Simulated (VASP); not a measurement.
# In3B2H3 (P4/mmm) in VASP: single point with PBE

Aim: the single point of In3B2H3 with PBE.

All numbers are computed with VASP 6.6.1; they aren't measurements. Logs are shortened: lines on timing, memory, paths and dates and some standing lists are left out, and cuts for length are marked.

## (1) The cell of the first run

Symmetry: P4/mmm, No. 123, tetragonal system. The conventional cell has a = 5.849 Å, b = 5.849 Å, c = 5.274 Å, α = 90.00°, β = 90.00°, γ = 90.00°. Within 2.3 Å of In (site symmetry 4/mmm) lie 2 H at 1.76 Å. Within 3.5 Å of In (site symmetry mmm) lie 2 B at 2.64 Å and 2 In at 2.92 Å and 4 H at 3.41 Å. Within 3.5 Å of B (site symmetry mmm) lie 2 In at 2.64 Å and 6 H at 2.92 to 3.05 Å. H (site symmetry 4mm) has 1 H at 0.88 Å within 1.2 Å. Within 1.2 Å of H (site symmetry 4/mmm) lie 2 H at 0.88 Å.

The cell was generated, and may not be a known phase.

## (2) Single point, PBE

INCAR reads:

```
SYSTEM = In3B2H3
ALGO     = Normal         ! electronic algorithm
EDIFF    = 1E-6           ! SCF threshold, eV
ENCUT    = 500            ! plane-wave cutoff, eV
GGA      = PE             ! functional
GGA_COMPAT= .FALSE.      
ISIF     = 2              ! what is computed and relaxed
ISMEAR   = 0              ! smearing method
LASPH    = .TRUE.         ! aspherical terms in the spheres
LCHARG   = .TRUE.         ! write CHGCAR
LELF     = .TRUE.         ! ELF
LREAL    = .FALSE.        ! projectors in reciprocal space
LVHAR    = .TRUE.       
LWAVE    = .FALSE.        ! write WAVECAR
NBANDS   = 34             ! bands
NELM     = 120            ! most SCF steps
PREC     = Accurate       ! precision mode
SIGMA    = 0.15           ! smearing width, eV
```

KPOINTS reads:

```
k-points
0
G
  3 3 2
  0 0 0
```

POSCAR reads:

```
In3B2H3
1.0
    5.8491959826      0.0000000000      0.0000000000
    0.0000000000      5.8491959826      0.0000000000
    0.0000000000      0.0000000000      5.2742228558
In B H
3 2 3
Direct
    0.5000000000      0.5000000000      0.5000000000
    0.0000000000      0.5000000000      0.5000000000
    0.5000000000      0.0000000000      0.5000000000
    0.0000000000      0.5000000000      0.0000000000
    0.5000000000      0.0000000000      0.0000000000
    0.5000000000      0.5000000000      0.1671353779
    0.5000000000      0.5000000000      0.8328646221
    0.5000000000      0.5000000000      0.0000000000
```

Potentials or basis: VASP PAW PBE potentials, release 64 (In_d, B, H).

Launch:

```bash
$ cat potpaw_PBE.64/In_d/POTCAR potpaw_PBE.64/B/POTCAR potpaw_PBE.64/H/POTCAR > POTCAR
$ mpirun -np 1 vasp_std > vasp.out
```

OUTCAR:

```text
SYSTEM = In3B2H3
   EDIFF = 1E-6
   ENCUT = 500
   GGA = PE
   ISIF = 2
   ISMEAR = 0
   LASPH = .TRUE.
   LREAL = .FALSE.
   NELM = 120
   PREC = Accurate

 ion  position               nearest neighbor table
   1  0.500  0.500  0.500-   6 1.76   7 1.76   2 2.92   3 2.92   3 2.92   2 2.92
   2  0.000  0.500  0.500-   4 2.64   4 2.64   1 2.92   1 2.92
   3  0.500  0.000  0.500-   5 2.64   5 2.64   1 2.92   1 2.92
   4  0.000  0.500  0.000-   2 2.64   2 2.64
   5  0.500  0.000  0.000-   3 2.64   3 2.64
   6  0.500  0.500  0.167-   8 0.88   1 1.76
   7  0.500  0.500  0.833-   8 0.88   1 1.76
   8  0.500  0.500  0.000-   6 0.88   7 0.88

  LATTYP: Found a simple tetragonal cell.
 ALAT       =     5.8491959826
 C/A-ratio  =     0.9017004852

  Lattice vectors:

 A1 = (   5.8491959826,   0.0000000000,   0.0000000000)
 A2 = (   0.0000000000,   5.8491959826,   0.0000000000)
 A3 = (   0.0000000000,   0.0000000000,   5.2742228558)

Analysis of symmetry for initial positions (statically):
=====================================================================
 Subroutine PRICEL returns:
 Original cell was already a primitive cell.

 Routine SETGRP: Setting up the symmetry group for a
 simple tetragonal supercell.

 Subroutine GETGRP returns: Found 16 space group operations
 (whereof 16 operations were pure point group operations)
 out of a pool of 16 trial point group operations.

The static configuration has the point symmetry D_4h.

Analysis of symmetry for dynamics (positions and initial velocities):
=====================================================================
 Subroutine PRICEL returns:
 Original cell was already a primitive cell.

 Routine SETGRP: Setting up the symmetry group for a
 simple tetragonal supercell.

 Subroutine GETGRP returns: Found 16 space group operations
 (whereof 16 operations were pure point group operations)
 out of a pool of 16 trial point group operations.

The dynamic configuration has the point symmetry D_4h.

 Subroutine INISYM returns: Found 16 space group operations
 (whereof 16 operations are pure point group operations),
 and found     1 'primitive' translations

----------------------------------------------------------------------------------------

                                     Primitive cell
[... 86 lines left out ...]
   EDIFFG = 0.1E-04   stopping-criterion for IOM
   NSW    =      0    number of steps for IOM
   IBRION =     -1    ionic relax: 0-MD 1-quasi-New 2-CG
   NFREE  =      0    steps in history (QN), initial steepest desc. (CG)
   ISIF   =      2    stress and relaxation
   ISYM   =      2    0-nonsym 1-usesym 2-fastsym
   POTIM  = 0.5000    time-step for ionic-motion
   TEBEG  =    0.0;   TEEND  =   0.0 temperature during run
   PSTRESS=    0.0 pullay stress
   NELECT =      48.0000    total number of electrons
   NUPDOWN=      -1.0000    fix difference up-down
   EMIN   =  10.00;   EMAX   =-10.00  energy-range for DOS
   EFERMI =   0.00;   METHOD = LEGACY
   ISMEAR =     0;   SIGMA  =   0.15  broadening in eV -4-tet -1-fermi 0-gaus
   EFERMI_NEDOS =   21; number of points for ismear=-14 and -15
   IALGO  =     38    algorithm
   IMIX   =      4    mixing-type and parameters
     AMIX     =   0.40;   BMIX     =  1.00
     AMIX_MAG =   1.60;   BMIX_MAG =  1.00
  volume/ion in A,a.u.               =      22.56       152.21
  Fermi-wavevector in a.u.,A,eV,Ry     =   1.052862  1.989622 15.082321  1.108519
  Thomas-Fermi vector in A             =   2.187962
   LORBIT       =      0    0 simple, 1 ext, 2 COOP (PROOUT), +10 PAW based schemes
   GGA     = PE    functional components
   LHFCALC =     F    Hartree Fock is set to
   AEXX    =    0.0000 exact exchange contribution
   IVDW    =     0    specifies the selected vdW correction
   LEPSILON=     F    determine dielectric tensor
   LRPA    =     F    only Hartree local field effects (RPA)
 non-spin polarized calculation
 Gauss-broadening in eV      SIGMA  =   0.15
  energy-cutoff  :      500.00
  volume of cell :      180.45
 maximum number of plane-waves:      4599
 NGX is ok and might be reduce to    42

 number of electron      47.9999998 magnetization

 Free energy of the ion-electron system (eV)
  ---------------------------------------------------
  ext. energy  EPLUGINS =         0.00000000
  ---------------------------------------------------
  free energy    TOTEN  =       -20.36061226 eV

  energy without entropy =      -20.26939461  energy(sigma->0) =      -20.31500343

 E-fermi :   2.3073     XC(G=0):  -7.8153

 val. band max:        2.2913951792   @ k =   0.3333   0.3333   0.5000
 cond. band min:       2.3442205585   @ k =   0.3333   0.0000   0.5000
 fundamental gap:      0.0528253793
 Fermi energy:         2.3072791193

 k-point     1 :       0.0000    0.0000    0.0000
  band No.  band energies     occupation
      1     -13.4740      2.00000
      2     -13.2148      2.00000
      3     -12.9709      2.00000
      4     -12.9584      2.00000
      5     -12.9584      2.00000
      6     -12.2706      2.00000
[... 211 lines left out ...]
     33       7.0807      0.00000
     34       7.7291      0.00000

------------------------ aborting loop because EDIFF is reached ----------------------------------------

  FORCE on cell =-STRESS in cart. coord.  units (eV):
  Direction    XX          YY          ZZ          XY          YZ          ZX
  --------------------------------------------------------------------------------------
  -------------------------------------------------------------------------------------
  Total       -0.0531006     -0.0531006     -0.1091404      0.0000000     -0.0000000     -0.0000000
  in kB       -0.4714754     -0.4714754     -0.9690481      0.0000000     -0.0000000     -0.0000000
  external PRESSURE =      -0.6373330 kB  Pullay stress =       0.0000000 kB

 VOLUME and BASIS-vectors are now :
 -----------------------------------------------------------------------------
  energy-cutoff  :      500.00
  volume of cell :      180.45
      direct lattice vectors                 reciprocal lattice vectors
     5.849195983  0.000000000  0.000000000     0.170963668  0.000000000  0.000000000
     0.000000000  5.849195983  0.000000000     0.000000000  0.170963668  0.000000000
     0.000000000  0.000000000  5.274222856     0.000000000  0.000000000  0.189601393

 POSITION                                       TOTAL-FORCE (eV/Angst)
 -----------------------------------------------------------------------------------
      2.92460      2.92460      2.63711        -0.000000     -0.000000      0.000000
      0.00000      2.92460      2.63711        -0.000000     -0.000000      0.000000
      2.92460      0.00000      2.63711        -0.000000     -0.000000      0.000000
      0.00000      2.92460      0.00000        -0.000000     -0.000000      0.000000
      2.92460      0.00000      0.00000        -0.000000     -0.000000      0.000000
      2.92460      2.92460      0.88151         0.000000     -0.000000      0.056328
      2.92460      2.92460      4.39271        -0.000000      0.000000     -0.056328
      2.92460      2.92460      0.00000        -0.000000     -0.000000      0.000000
 -----------------------------------------------------------------------------------
    total drift:                                0.000000      0.000000     -0.000000

  FREE ENERGIE OF THE ION-ELECTRON SYSTEM (eV)
  ---------------------------------------------------
  free  energy   TOTEN  =       -20.3606122553 eV

  energy  without entropy=      -20.2693946068  energy(sigma->0) =      -20.31500343
```

OSZICAR:

```text
N       E                     dE             d eps       ncg     rms          rms(c)
DAV:   1     0.408378308625E+03    0.40838E+03   -0.21315E+04   408   0.146E+03
DAV:   2     0.244846117753E+02   -0.38389E+03   -0.37113E+03   416   0.383E+02
DAV:   3    -0.191428667634E+02   -0.43627E+02   -0.41627E+02   518   0.148E+02
DAV:   4    -0.212320449097E+02   -0.20892E+01   -0.20785E+01   448   0.352E+01
DAV:   5    -0.213384629786E+02   -0.10642E+00   -0.10637E+00   616   0.706E+00    0.766E+00
DAV:   6    -0.204889722685E+02    0.84949E+00   -0.10806E+00   534   0.967E+00    0.399E+00
DAV:   7    -0.203633254759E+02    0.12565E+00   -0.58641E-01   552   0.398E+00    0.113E+00
DAV:   8    -0.203608017434E+02    0.25237E-02   -0.89767E-02   456   0.171E+00    0.453E-01
DAV:   9    -0.203599821552E+02    0.81959E-03   -0.61199E-03   524   0.484E-01    0.266E-01
DAV:  10    -0.203605888821E+02   -0.60673E-03   -0.27138E-03   472   0.213E-01    0.123E-01
DAV:  11    -0.203605995931E+02   -0.10711E-04   -0.52276E-04   488   0.152E-01    0.391E-02
DAV:  12    -0.203606119359E+02   -0.12343E-04   -0.14954E-04   522   0.862E-02    0.190E-02
DAV:  13    -0.203606113431E+02    0.59276E-06   -0.15628E-05   508   0.180E-02    0.531E-03
DAV:  14    -0.203606122553E+02   -0.91220E-06   -0.40819E-06   456   0.787E-03
   1 F= -.20360612E+02 E0= -.20315003E+02  d E =-.912176E-01
```

It took 83 s on 1 thread of Intel Xeon 8259CL, shared host; peak memory 0.29 GiB.

What came out:

| Property | Result |
| --- | --- |
| Free energy | -20.3606 eV |
| Pressure | -0.1 GPa |
| Largest force | 0.056 eV/Å |
| Band gap on the k mesh | zero (bands 24 and 25 overlap by 1.65 eV) |

Forces in eV/Å, atoms in the order of the input:
```
In   0.000  0.000  0.000
In   0.000  0.000  0.000
In   0.000  0.000  0.000
B    0.000  0.000  0.000
B    0.000  0.000  0.000
H    0.000  0.000  0.056
H    0.000  0.000 -0.056
H    0.000  0.000  0.000
```

Levels at points of the mesh, in eV from the Fermi level:
```tsv
k point	band 21	band 22	band 23	band 24	band 25	band 26	band 27	band 28	band 29	band 30
(0.00, 0.00, 0.00)	-2.42	-2.42	-1.18	-1.09	-1.05	0.13	0.64	0.64	1.39	1.39
(0.00, 0.00, 0.50)	-3.37	-1.76	-1.76	-0.21	-0.21	1.39	1.39	1.93	2.55	2.85
```

Caveat: the k points lie up to 0.60 Å⁻¹ apart, too coarse for converged energies and pressures of a metal; spin-orbit coupling is left out, which moves the levels of the heavy elements.

The gap in the log of VASP goes by the Fermi energy; the results here count the filled bands.